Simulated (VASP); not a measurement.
# Pt (Fm-3m) in VASP: notebook

The runs below take Pt through single point, relaxation of cell and atoms, with PBE.

Everything below comes from runs of VASP 6.6.1. Logs are shortened: lines on timing, memory, paths and dates and some standing lists are left out, and cuts for length are marked.

### 1 The cell of the first run

Symmetry: Fm-3m, No. 225, cubic system. The conventional cell has a = 3.967 Å, b = 3.967 Å, c = 3.967 Å, α = 90.00°, β = 90.00°, γ = 90.00°. Pt (site symmetry m-3m) has 12 Pt at 2.81 Å within 3.7 Å.

### 2 Single point, PBE

INCAR reads:

```
ALGO     = Normal         # electronic algorithm
EDIFF    = 1E-6           # SCF threshold, eV
ENCUT    = 500            # plane-wave cutoff, eV
GGA      = PE             # functional
GGA_COMPAT= F            
ISIF     = 2              # what is computed and relaxed
ISMEAR   = 0              # smearing method
LASPH    = T              # aspherical terms in the spheres
LCHARG   = T              # write CHGCAR
LELF     = T              # ELF
LREAL    = F              # projectors in reciprocal space
LVHAR    = T            
LWAVE    = F              # write WAVECAR
NBANDS   = 11             # bands
NELM     = 120            # most SCF steps
PREC     = Accurate       # precision mode
SIGMA    = 0.1            # smearing width, eV
```

KPOINTS reads:

```
k-points
0
Gamma
  8 8 8
```

POSCAR reads:

```
Pt
1.0
    0.0000000000      1.9836070078      1.9836070078
    1.9836070078      0.0000000000      1.9836070078
    1.9836070078      1.9836070078      0.0000000000
Pt
1
Direct
    0.0000000000      0.0000000000      0.0000000000
```

Potentials or basis: VASP PAW PBE potentials, release 64 (Pt).

The run is started by

```console
$ cat potpaw_PBE.64/Pt/POTCAR > POTCAR
$ mpirun -np 1 vasp_std > vasp.out
```

OUTCAR:

```text
EDIFF = 1E-6
   ENCUT = 500
   GGA = PE
   ISIF = 2
   ISMEAR = 0
   LASPH = T
   LREAL = F
   NELM = 120
   PREC = Accurate

 ion  position               nearest neighbor table
   1  0.000  0.000  0.000-

  LATTYP: Found a face centered cubic cell.
 ALAT       =     3.9672140156

  Lattice vectors:

 A1 = (   0.0000000000,   1.9836070078,   1.9836070078)
 A2 = (   1.9836070078,   0.0000000000,   1.9836070078)
 A3 = (   1.9836070078,   1.9836070078,   0.0000000000)

Analysis of symmetry for initial positions (statically):
=====================================================================
 Subroutine PRICEL returns:
 Original cell was already a primitive cell.

 Routine SETGRP: Setting up the symmetry group for a
 face centered cubic supercell.

 Subroutine GETGRP returns: Found 48 space group operations
 (whereof 48 operations were pure point group operations)
 out of a pool of 48 trial point group operations.

The static configuration has the point symmetry O_h .

Analysis of symmetry for dynamics (positions and initial velocities):
=====================================================================
 Subroutine PRICEL returns:
 Original cell was already a primitive cell.

 Routine SETGRP: Setting up the symmetry group for a
 face centered cubic supercell.

 Subroutine GETGRP returns: Found 48 space group operations
 (whereof 48 operations were pure point group operations)
 out of a pool of 48 trial point group operations.

The dynamic configuration has the point symmetry O_h .

 Subroutine INISYM returns: Found 48 space group operations
 (whereof 48 operations are pure point group operations),
 and found     1 'primitive' translations

----------------------------------------------------------------------------------------

                                     Primitive cell

  volume of cell :      15.6098

  direct lattice vectors                    reciprocal lattice vectors
     0.000000000  1.983607008  1.983607008    -0.252066058  0.252066058  0.252066058
     1.983607008  0.000000000  1.983607008     0.252066058 -0.252066058  0.252066058
     1.983607008  1.983607008  0.000000000     0.252066058  0.252066058 -0.252066058

  length of vectors
     2.805243933  2.805243933  2.805243933     0.436591220  0.436591220  0.436591220

  position of ions in fractional coordinates (direct lattice)
     0.000000000  0.000000000  0.000000000

  ion indices of the primitive-cell ions
   primitive index   ion index
                 1           1

----------------------------------------------------------------------------------------

 KPOINTS: k-points

Automatic generation of k-mesh.
 Grid dimensions read from file:
 generate k-points for:    8    8    8

 Generating k-lattice:

  Cartesian coordinates                     Fractional coordinates (reciprocal lattice)
    -0.031508257  0.031508257  0.031508257     0.125000000  0.000000000  0.000000000
     0.031508257 -0.031508257  0.031508257     0.000000000  0.125000000  0.000000000
     0.031508257  0.031508257 -0.031508257     0.000000000  0.000000000  0.125000000

  Length of vectors
     0.054573903  0.054573903  0.054573903

  Shift w.r.t. Gamma in fractional coordinates (k-lattice)
     0.000000000  0.000000000  0.000000000

 Subroutine IBZKPT returns following result:
 ===========================================

 Found     29 irreducible k-points:

 Following reciprocal coordinates:
            Coordinates               Weight
  0.000000  0.000000  0.000000      1.000000
  0.125000  0.000000  0.000000      8.000000
  0.250000  0.000000  0.000000      8.000000
  0.375000  0.000000  0.000000      8.000000
  0.500000  0.000000  0.000000      4.000000
  0.125000  0.125000  0.000000      6.000000
[... 16 lines left out ...]
  0.500000  0.250000  0.125000     48.000000
 -0.375000  0.250000  0.125000     24.000000
 [... further k-points ...]
   k-points           NKPTS =     29   k-points in BZ     NKDIM =     29   number of bands    NBANDS=     11
   number of dos      NEDOS =    301   number of ions     NIONS =      1
   total plane-waves  NPLWV =   8000
   dimension x,y,z NGX =    20 NGY =   20 NGZ =   20
   dimension x,y,z NGXF=    40 NGYF=   40 NGZF=   40
   ions per type =               1
   NGX,Y,Z   is equivalent  to a cutoff of  11.85, 11.85, 11.85 a.u.
   NGXF,Y,Z  is equivalent  to a cutoff of  23.71, 23.71, 23.71 a.u.
 SYSTEM =  unknown system
   PREC   = accura    normal or accurate (medium, high low for compatibility)
   ISTART =      0    job   : 0-new  1-cont  2-samecut
   ICHARG =      2    charge: 1-file 2-atom 10-const
   ISPIN  =      1    spin polarized calculation?
   LNONCOLLINEAR =      F non collinear calculations
   LSORBIT =      F    spin-orbit coupling
   LASPH  =      T    aspherical Exc in radial PAW
   ENCUT  =  500.0 eV  36.75 Ry    6.06 a.u.   5.11  5.11  5.11*2*pi/ulx,y,z
   NELM   =    120;   NELMIN=  2; NELMDL= -5     # of ELM steps
   EDIFF  = 0.1E-05   stopping-criterion for ELM
   LREAL  =      F    real-space projection
   EDIFFG = 0.1E-04   stopping-criterion for IOM
   NSW    =      0    number of steps for IOM
   IBRION =     -1    ionic relax: 0-MD 1-quasi-New 2-CG
   NFREE  =      0    steps in history (QN), initial steepest desc. (CG)
   ISIF   =      2    stress and relaxation
   ISYM   =      2    0-nonsym 1-usesym 2-fastsym
   POTIM  = 0.5000    time-step for ionic-motion
   TEBEG  =    0.0;   TEEND  =   0.0 temperature during run
   PSTRESS=    0.0 pullay stress
   NELECT =      10.0000    total number of electrons
   NUPDOWN=      -1.0000    fix difference up-down
   EMIN   =  10.00;   EMAX   =-10.00  energy-range for DOS
   EFERMI =   0.00;   METHOD = LEGACY
   ISMEAR =     0;   SIGMA  =   0.10  broadening in eV -4-tet -1-fermi 0-gaus
   EFERMI_NEDOS =   21; number of points for ismear=-14 and -15
   IALGO  =     38    algorithm
   IMIX   =      4    mixing-type and parameters
     AMIX     =   0.40;   BMIX     =  1.00
     AMIX_MAG =   1.60;   BMIX_MAG =  1.00
  volume/ion in A,a.u.               =      15.61       105.34
  Fermi-wavevector in a.u.,A,eV,Ry     =   1.411267  2.666908 27.098379  1.991675
  Thomas-Fermi vector in A             =   2.533136
   LORBIT       =      0    0 simple, 1 ext, 2 COOP (PROOUT), +10 PAW based schemes
   GGA     = PE    functional components
   LHFCALC =     F    Hartree Fock is set to
   AEXX    =    0.0000 exact exchange contribution
   IVDW    =     0    specifies the selected vdW correction
   LEPSILON=     F    determine dielectric tensor
   LRPA    =     F    only Hartree local field effects (RPA)
 non-spin polarized calculation
 Gauss-broadening in eV      SIGMA  =   0.10
  energy-cutoff  :      500.00
  volume of cell :       15.61
 maximum number of plane-waves:       415
   NGX = 11   NGY = 11   NGZ = 11

 number of electron      10.0000002 magnetization

 Free energy of the ion-electron system (eV)
  ---------------------------------------------------
  ext. energy  EPLUGINS =         0.00000000
  ---------------------------------------------------
  free energy    TOTEN  =        -6.08655652 eV

  energy without entropy =       -6.07702869  energy(sigma->0) =       -6.08179260

 E-fermi :  10.5406     XC(G=0): -13.2918

 val. band max:       10.4098062182   @ k =  -0.3750   0.3750   0.0000
 cond. band min:      10.5487025769   @ k =  -0.2500   0.1250   0.0000
 fundamental gap:      0.1388963588
 Fermi energy:        10.5406076553

 k-point     1 :       0.0000    0.0000    0.0000
  band No.  band energies     occupation
      1       0.7800      2.00000
      2       7.0020      2.00000
      3       7.0020      2.00000
      4       7.0020      2.00000
      5       9.0313      2.00000
      6       9.0313      2.00000
      7      25.3493      0.00000
      8      30.1182      0.00000
      9      30.1182      0.00000
     10      30.1182      0.00000
     11      35.3466      0.00000

 k-point     2 :       0.1250    0.0000    0.0000
  band No.  band energies     occupation
      1       1.3709      2.00000
      2       6.7761      2.00000
      3       7.2100      2.00000
      4       7.2100      2.00000
      5       8.9391      2.00000
      6       8.9391      2.00000
      7      26.1781      0.00000
      8      27.6610      0.00000
      9      30.9996      0.00000
     10      30.9996      0.00000
     11      36.3877      0.00000

 k-point     3 :       0.2500    0.0000    0.0000
  band No.  band energies     occupation
      1       2.7708      2.00000
      2       6.6805      2.00000
      3       7.3567      2.00000
      4       7.3567      2.00000
      5       9.2049      2.00000
      6       9.2049      2.00000
      7      23.7153      0.00000
      8      26.9337      0.00000
      9      32.8673      0.00000
     10      32.8673      0.00000
     11      33.8467      0.00000

 k-point     4 :       0.3750    0.0000    0.0000
  band No.  band energies     occupation
      1       3.5722      2.00000
      2       7.0936      2.00000
      3       7.0936      2.00000
      4       8.2822      2.00000
      5      10.1060      2.00000
      6      10.1060      2.00000
      7      19.1287      0.00000
      8      25.5578      0.00000
      9      30.6919      0.00000
     10      30.6919      0.00000
     11      36.6769      0.00000
[... 239 lines left out ...]
 k-point    22 :       0.3750    0.2500    0.1250
  band No.  band energies     occupation
      1       4.0150      2.00000
      2       5.7603      2.00000
      3       6.9958      2.00000
      4       8.5740      2.00000
      5       8.6574      2.00000
      6      10.5958      0.43475
      7      23.8845      0.00000
      8      25.9989      0.00000
      9      28.3680      0.00000
     10      30.6924      0.00000
     11      34.3240      0.00000

 k-point    23 :       0.5000    0.2500    0.1250
  band No.  band energies     occupation
      1       4.8290      2.00000
      2       6.2388      2.00000
      3       6.5037      2.00000
      4       8.2986      2.00000
      5       9.8825      2.00000
      6      12.4380      0.00000
      7      19.6490      0.00000
      8      24.6993      0.00000
      9      26.6397      0.00000
     10      30.8012      0.00000
     11      34.6265      0.00000

 k-point    24 :      -0.3750    0.2500    0.1250
  band No.  band energies     occupation
      1       4.8557      2.00000
      2       6.0442      2.00000
      3       7.3400      2.00000
      4       8.0486      2.00000
      5      10.3928      1.96336
      6      14.9353      0.00000
      7      15.9032      0.00000
      8      25.0051      0.00000
      9      25.4960      0.00000
     10      29.5824      0.00000
     11      36.4249      0.00000

 [... further k-points ...]

------------------------ aborting loop because EDIFF is reached ----------------------------------------

  FORCE on cell =-STRESS in cart. coord.  units (eV):
  Direction    XX          YY          ZZ          XY          YZ          ZX
  --------------------------------------------------------------------------------------
  -------------------------------------------------------------------------------------
  Total       -0.0589900     -0.0589900     -0.0589900      0.0000000     -0.0000000      0.0000000
  in kB       -6.0546909     -6.0546909     -6.0546909      0.0000000     -0.0000000      0.0000000
  external PRESSURE =      -6.0546909 kB  Pullay stress =       0.0000000 kB

 VOLUME and BASIS-vectors are now :
 -----------------------------------------------------------------------------
  energy-cutoff  :      500.00
  volume of cell :       15.61
      direct lattice vectors                 reciprocal lattice vectors
     0.000000000  1.983607008  1.983607008    -0.252066058  0.252066058  0.252066058
     1.983607008  0.000000000  1.983607008     0.252066058 -0.252066058  0.252066058
     1.983607008  1.983607008  0.000000000     0.252066058  0.252066058 -0.252066058

 POSITION                                       TOTAL-FORCE (eV/Angst)
 -----------------------------------------------------------------------------------
      0.00000      0.00000      0.00000         0.000000      0.000000      0.000000
 -----------------------------------------------------------------------------------
    total drift:                                0.000000      0.000000      0.000000

  FREE ENERGIE OF THE ION-ELECTRON SYSTEM (eV)
  ---------------------------------------------------
  free  energy   TOTEN  =        -6.0865565163 eV

  energy  without entropy=       -6.0770286920  energy(sigma->0) =       -6.08179260
```

It took 4.7 s on 1 thread of Intel Xeon 8259CL, shared host; peak memory 0.12 GiB.

Results:

| Quantity | Value |
| --- | --- |
| Free energy | -6.0866 eV |
| Pressure | -0.6 GPa |
| Band gap on the k mesh | zero (bands 5 and 6 overlap by 2.09 eV) |

Levels at points of the mesh, in eV from the Fermi level:
| k point | band 2 | band 3 | band 4 | band 5 | band 6 | band 7 | band 8 | band 9 |
| --- | --- | --- | --- | --- | --- | --- | --- | --- |
| (0.00, 0.00, 0.00) | -3.54 | -3.54 | -3.54 | -1.51 | -1.51 | 14.81 | 19.58 | 19.58 |
| (0.50, 0.00, 0.00) | -3.60 | -3.60 | -0.26 | 0.07 | 0.07 | 5.63 | 14.37 | 18.81 |
| (0.50, 0.50, 0.00) | -6.22 | 0.03 | 0.49 | 0.49 | 1.92 | 8.56 | 11.36 | 11.36 |

Caveat: spin-orbit coupling is left out, which moves the levels of the heavy elements.

### 3 Single point, PBE

This run uses another cell than the first one, of 15.64 Å³/atom.

INCAR reads:

```
SYSTEM = Pt
  PREC = Accurate
  ENCUT = 500
  EDIFF = 1E-6
  ISMEAR = 0
  SIGMA = 0.1
  LREAL = .False.
  LASPH = .True.
  NELM = 120
  ALGO = Normal
  ISIF = 2
  LWAVE = .False.
  LCHARG = .True.
  GGA = PE
  LELF = .True.
  LVHAR = .True.
  NBANDS = 11
  GGA_COMPAT = .False.
```

KPOINTS reads:

```
regular mesh
0
Gamma
  18 18 18
  0 0 0
```

POSCAR reads:

```
Pt
1.0
    0.0000000000      1.9849662352      1.9849662352
    1.9849662352      0.0000000000      1.9849662352
    1.9849662352      1.9849662352      0.0000000000
Pt
1
Direct
    0.0000000000      0.0000000000      0.0000000000
```

Potentials or basis: VASP PAW PBE potentials, release 64 (Pt).

The run is started by

```console
$ cat potpaw_PBE.64/Pt/POTCAR > POTCAR
$ mpirun -np 1 vasp_std > vasp.out
```

It took 16 s on 1 thread of Intel Xeon 8259CL, shared host; peak memory 0.15 GiB.

Results (log left out):

```
Free energy            : -6.1000 eV
Pressure               : -0.4 GPa
Band gap on the k mesh : zero (bands 5 and 6 overlap by 2.09 eV)
```

Levels at points of the mesh, in eV from the Fermi level:
```csv
k point,band 1,band 2,band 3,band 4,band 5,band 6,band 7,band 8,band 9,band 10
"(0.00, 0.00, 0.00)",-9.81,-3.57,-3.57,-3.57,-1.54,-1.54,14.74,19.50,19.50,19.50
"(0.50, 0.00, 0.00)",-6.95,-3.63,-3.63,-0.32,0.03,0.03,5.57,14.29,18.73,18.73
"(0.50, 0.50, 0.00)",-6.68,-6.25,0.00,0.45,0.45,1.85,8.49,11.28,11.28,19.70
```

Caveat: spin-orbit coupling is left out, which moves the levels of the heavy elements.

(Part 1 of 2 ends here.)

The gap in the log of VASP goes by the Fermi energy; the results here count the filled bands.